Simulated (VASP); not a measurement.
# Al3Si in VASP: single point with PBE

Aim: the single point of Al3Si with PBE.

All numbers are computed with VASP 6.6.1; they aren't measurements. Logs are shortened: lines on timing, memory, paths and dates and some standing lists are left out, and cuts for length are marked.

## (1) The cell of the first run

The cell holds a slab with vacuum, 4 atoms: a = 2.857 Å, b = 2.857 Å, c = 20.101 Å, α = 90.00°, β = 90.00°, γ = 120.00°.

## (2) Single point, PBE

Input file INCAR:

```
SYSTEM = Al3Si
  PREC = Accurate
  ENCUT = 400
  EDIFF = 1E-6
  ISMEAR = 0
  SIGMA = 0.1
  LREAL = .False.
  LASPH = .True.
  NELM = 120
  ALGO = Normal
  ISIF = 2
  LWAVE = .False.
  LCHARG = .False.
  LDIPOL = .True.
  IDIPOL = 3
  DIPOL = 0.5 0.5 0.370
  GGA = PE
  NBANDS = 14
  GGA_COMPAT = .False.
  NELMDL = -8
```

Input file KPOINTS:

```
Automatic mesh
0
Gamma
  9 9 1
  0 0 0
```

Input file POSCAR:

```
Al3Si
1.0
    2.8567582918      0.0000000000      0.0000000000
   -1.4283791459      2.4740252532      0.0000000000
    0.0000000000      0.0000000000     20.1013782055
Al Si
3 1
Direct
    0.6666666667      0.3333333334      0.1989913308
    0.3333333333      0.6666666666      0.3134471548
    0.0000000000      0.0000000000      0.4278999240
    0.0000000000      0.5000000000      0.5384292749
```

Potentials or basis: VASP PAW PBE potentials, release 64 (Al, Si).

On the command line:

```console
cat potpaw_PBE.64/Al/POTCAR potpaw_PBE.64/Si/POTCAR > POTCAR
mpirun -np 1 vasp_std > vasp.out
```

OUTCAR:

```text
SYSTEM = Al3Si
   PREC = Accurate
   ENCUT = 400
   EDIFF = 1E-6
   ISMEAR = 0
   LREAL = .False.
   LASPH = .True.
   NELM = 120
   ISIF = 2
   GGA = PE
   NELMDL = -8

 ion  position               nearest neighbor table
   1  0.667  0.333  0.199-   2 2.83   2 2.83   2 2.83
   2  0.333  0.667  0.313-   3 2.83   3 2.83   3 2.83   1 2.83   1 2.83   1 2.83
   3  0.000  0.000  0.428-   4 2.64   4 2.64   2 2.83   2 2.83   2 2.83
   4  0.000  0.500  0.538-   3 2.64   3 2.64

  LATTYP: Found a hexagonal cell.
 ALAT       =     2.8567582918
 C/A-ratio  =     7.0364294603

  Lattice vectors:

 A1 = (   2.8567582918,   0.0000000000,   0.0000000000)
 A2 = (  -1.4283791459,   2.4740252532,   0.0000000000)
 A3 = (   0.0000000000,   0.0000000000,  20.1013782055)

Analysis of symmetry for initial positions (statically):
=====================================================================
 Subroutine PRICEL returns:
 Original cell was already a primitive cell.

 Routine SETGRP: Setting up the symmetry group for a
 hexagonal supercell.

 Subroutine GETGRP returns: Found  2 space group operations
 (whereof  2 operations were pure point group operations)
 out of a pool of 24 trial point group operations.

The static configuration has the point symmetry C_1h.

Analysis of symmetry for dynamics (positions and initial velocities):
=====================================================================
 Subroutine PRICEL returns:
 Original cell was already a primitive cell.

 Routine SETGRP: Setting up the symmetry group for a
 hexagonal supercell.

 Subroutine GETGRP returns: Found  2 space group operations
 (whereof  2 operations were pure point group operations)
 out of a pool of 24 trial point group operations.

The dynamic configuration has the point symmetry C_1h.

 Subroutine INISYM returns: Found  2 space group operations
 (whereof  2 operations are pure point group operations),
 and found     1 'primitive' translations

----------------------------------------------------------------------------------------

                                     Primitive cell

  volume of cell :     142.0704

  direct lattice vectors                    reciprocal lattice vectors
     2.856758292  0.000000000  0.000000000     0.350047116  0.202099796  0.000000000
    -1.428379146  2.474025253  0.000000000     0.000000000  0.404199593  0.000000000
     0.000000000  0.000000000 20.101378206     0.000000000  0.000000000  0.049747833

  length of vectors
     2.856758292  2.856758292 20.101378206     0.404199593  0.404199593  0.049747833

  position of ions in fractional coordinates (direct lattice)
     0.666666667  0.333333333  0.198991331
     0.333333333  0.666666667  0.313447155
     0.000000000  0.000000000  0.427899924
     0.000000000  0.500000000  0.538429275

  ion indices of the primitive-cell ions
   primitive index   ion index
                 1           1
                 2           2
                 3           3
                 4           4

----------------------------------------------------------------------------------------

 KPOINTS: Automatic mesh

Automatic generation of k-mesh.
 Grid dimensions read from file:
 generate k-points for:    9    9    1

 Generating k-lattice:

  Cartesian coordinates                     Fractional coordinates (reciprocal lattice)
     0.038894124  0.022455533  0.000000000     0.111111111  0.000000000  0.000000000
     0.000000000  0.044911066  0.000000000     0.000000000  0.111111111  0.000000000
     0.000000000  0.000000000  0.049747833     0.000000000  0.000000000  1.000000000

  Length of vectors
     0.044911066  0.044911066  0.049747833

  Shift w.r.t. Gamma in fractional coordinates (k-lattice)
     0.000000000  0.000000000  0.000000000

 Subroutine IBZKPT returns following result:
 ===========================================

 Found     25 irreducible k-points:

 Following reciprocal coordinates:
            Coordinates               Weight
  0.000000  0.000000  0.000000      1.000000
  0.111111  0.000000  0.000000      2.000000
  0.000000  0.111111  0.000000      4.000000
  0.222222  0.000000  0.000000      2.000000
  0.000000  0.222222  0.000000      4.000000
  0.333333  0.000000  0.000000      2.000000
[... 16 lines left out ...]
 -0.222222 -0.444444  0.000000      4.000000
  0.444444  0.333333  0.000000      4.000000
   k-points           NKPTS =     25   k-points in BZ     NKDIM =     25   number of bands    NBANDS=     14
   number of dos      NEDOS =    301   number of ions     NIONS =      4
   total plane-waves  NPLWV =  56000
   dimension x,y,z NGX =    20 NGY =   20 NGZ =  140
   dimension x,y,z NGXF=    40 NGYF=   40 NGZF=  280
   ions per type =               3   1
   NGX,Y,Z   is equivalent  to a cutoff of  11.64, 11.64, 11.58 a.u.
   NGXF,Y,Z  is equivalent  to a cutoff of  23.28, 23.28, 23.16 a.u.
 SYSTEM =  Al3Si
   PREC   = accura    normal or accurate (medium, high low for compatibility)
   ISTART =      0    job   : 0-new  1-cont  2-samecut
   ICHARG =      2    charge: 1-file 2-atom 10-const
   ISPIN  =      1    spin polarized calculation?
   LNONCOLLINEAR =      F non collinear calculations
   LSORBIT =      F    spin-orbit coupling
   LASPH  =      T    aspherical Exc in radial PAW
   ENCUT  =  400.0 eV  29.40 Ry    5.42 a.u.   4.66  4.66 32.78*2*pi/ulx,y,z
   NELM   =    120;   NELMIN=  2; NELMDL= -8     # of ELM steps
   EDIFF  = 0.1E-05   stopping-criterion for ELM
   LREAL  =      F    real-space projection
   EDIFFG = 0.1E-04   stopping-criterion for IOM
   NSW    =      0    number of steps for IOM
   IBRION =     -1    ionic relax: 0-MD 1-quasi-New 2-CG
   NFREE  =      0    steps in history (QN), initial steepest desc. (CG)
   ISIF   =      2    stress and relaxation
   ISYM   =      2    0-nonsym 1-usesym 2-fastsym
   POTIM  = 0.5000    time-step for ionic-motion
   TEBEG  =    0.0;   TEEND  =   0.0 temperature during run
   PSTRESS=    0.0 pullay stress
   NELECT =      13.0000    total number of electrons
   NUPDOWN=      -1.0000    fix difference up-down
   EMIN   =  10.00;   EMAX   =-10.00  energy-range for DOS
   EFERMI =   0.00;   METHOD = LEGACY
   ISMEAR =     0;   SIGMA  =   0.10  broadening in eV -4-tet -1-fermi 0-gaus
   EFERMI_NEDOS =   21; number of points for ismear=-14 and -15
   IALGO  =     38    algorithm
   IMIX   =      4    mixing-type and parameters
     AMIX     =   0.40;   BMIX     =  1.00
     AMIX_MAG =   1.60;   BMIX_MAG =  1.00
  volume/ion in A,a.u.               =      35.52       239.68
  Fermi-wavevector in a.u.,A,eV,Ry     =   0.737714  1.394078  7.404593  0.544222
  Thomas-Fermi vector in A             =   1.831462
   LORBIT       =      0    0 simple, 1 ext, 2 COOP (PROOUT), +10 PAW based schemes
   GGA     = PE    functional components
   LHFCALC =     F    Hartree Fock is set to
   AEXX    =    0.0000 exact exchange contribution
   IVDW    =     0    specifies the selected vdW correction
   LEPSILON=     F    determine dielectric tensor
   LRPA    =     F    only Hartree local field effects (RPA)
 non-spin polarized calculation
 Gauss-broadening in eV      SIGMA  =   0.10
  energy-cutoff  :      400.00
  volume of cell :      142.07
 maximum number of plane-waves:      2603
   NGX =  9   NGY =  9   NGZ = 65

 dipolmoment           0.000000      0.000000     -0.007910 electrons x Angstroem

 number of electron      13.0000000 magnetization

 dipolmoment           0.000000      0.000000      0.018321 electrons x Angstroem

 Free energy of the ion-electron system (eV)
  ---------------------------------------------------
  ext. energy  EPLUGINS =         0.00000000
  ---------------------------------------------------
  free energy    TOTEN  =       -15.36370526 eV

  energy without entropy =      -15.35600700  energy(sigma->0) =      -15.35985613

 E-fermi :   1.4690     XC(G=0):  -5.6036

 val. band max:        1.4659958784   @ k =  -0.2222   0.4444   0.0000
 cond. band min:       1.5352610463   @ k =   0.4444   0.1111   0.0000
 fundamental gap:      0.0692651678
 Fermi energy:         1.4690428500

 k-point     1 :       0.0000    0.0000    0.0000
  band No.  band energies     occupation
      1     -10.2349      2.00000
      2      -8.9797      2.00000
      3      -7.1473      2.00000
      4      -4.7051      2.00000
      5      -2.1981      2.00000
      6       0.8585      2.00000
      7       3.7453      0.00000
      8       5.3955      0.00000
      9       5.7866      0.00000
     10       7.7751      0.00000
     11       7.9368      0.00000
     12       9.6585      0.00000
     13      10.2419      0.00000
     14      11.0771      0.00000

 k-point     2 :       0.1111    0.0000    0.0000
  band No.  band energies     occupation
      1      -9.9434      2.00000
      2      -8.6843      2.00000
      3      -6.8545      2.00000
      4      -4.4144      2.00000
      5      -1.9233      2.00000
      6       1.1285      2.00000
      7       4.0182      0.00000
      8       5.6597      0.00000
      9       6.0698      0.00000
     10       7.3476      0.00000
     11       8.0375      0.00000
     12       8.3858      0.00000
     13       8.6715      0.00000
     14       9.0499      0.00000
[... 343 lines left out ...]
      1      -4.8124      2.00000
      2      -3.4774      2.00000
      3      -2.2100      2.00000
      4      -1.7293      2.00000
      5      -0.9835      2.00000
      6       0.3674      2.00000
      7       0.4474      2.00000
      8       1.1684      1.99998
      9       1.7191      0.00041
     10       2.7890      0.00000
     11       3.3262      0.00000
     12       3.8497      0.00000
     13       5.2853      0.00000
     14       6.1364      0.00000

 k-point    24 :       0.4444    0.3333    0.0000
  band No.  band energies     occupation
      1      -4.8459      2.00000
      2      -3.4849      2.00000
      3      -2.1409      2.00000
      4      -1.7320      2.00000
      5      -0.9586      2.00000
      6       0.3576      2.00000
      7       0.4680      2.00000
      8       1.1032      2.00000
      9       1.6950      0.00140
     10       2.6399      0.00000
     11       3.3936      0.00000
     12       3.9338      0.00000
     13       5.4288      0.00000
     14       5.9856      0.00000

 [... further k-points ...]

------------------------ aborting loop because EDIFF is reached ----------------------------------------

 vacuum level on the upper side and lower side of the slab       (xc-potential included)         0.180        -0.260

  FORCE on cell =-STRESS in cart. coord.  units (eV):
  Direction    XX          YY          ZZ          XY          YZ          ZX
  --------------------------------------------------------------------------------------
  -------------------------------------------------------------------------------------
  Total       -1.5211631     -1.4891019      0.6547808     -0.0277658     -0.1458682     -0.2526511
  in kB      -17.1546911    -16.7931262      7.3841935     -0.3131244     -1.6450069     -2.8492355
  external PRESSURE =      -8.8545412 kB  Pullay stress =       0.0000000 kB

 VOLUME and BASIS-vectors are now :
 -----------------------------------------------------------------------------
  energy-cutoff  :      400.00
  volume of cell :      142.07
      direct lattice vectors                 reciprocal lattice vectors
     2.856758292  0.000000000  0.000000000     0.350047116  0.202099796  0.000000000
    -1.428379146  2.474025253  0.000000000     0.000000000  0.404199593  0.000000000
     0.000000000  0.000000000 20.101378206     0.000000000  0.000000000  0.049747833

 POSITION                                       TOTAL-FORCE (eV/Angst)
 -----------------------------------------------------------------------------------
      1.42838      0.82468      4.00000        -0.031163     -0.017992     -0.226958
     -0.00000      1.64935      6.30072         0.107538      0.062087      0.162558
      0.00000      0.00000      8.60138        -0.009536     -0.005506      0.066691
     -0.71419      1.23701     10.82317        -0.066839     -0.038589     -0.002292
 -----------------------------------------------------------------------------------
    total drift:                               -0.000001     -0.000001      0.000048

  FREE ENERGIE OF THE ION-ELECTRON SYSTEM (eV)
  ---------------------------------------------------
  free  energy   TOTEN  =       -15.3637052589 eV

  energy  without entropy=      -15.3560070012  energy(sigma->0) =      -15.35985613

 vacuum level on the upper side and lower side of the slab         6.021         5.527
```

Wall time 57 s (1 thread of Intel Xeon (Emerald Rapids), shared host); peak memory 0.23 GiB.

Results:

| Item | Value |
| --- | --- |
| Free energy | -15.3637 eV |
| Largest force | 0.230 eV/Å |
| Band gap on the k mesh | zero (an odd number of electrons rules out a gap without spin polarisation) |

Forces on the atoms (eV/Å):
```
Al  -0.031 -0.018 -0.227
Al   0.108  0.062  0.163
Al  -0.010 -0.006  0.067
Si  -0.067 -0.039 -0.002
```

The gap in the log of VASP goes by the Fermi energy; the results here count the filled bands.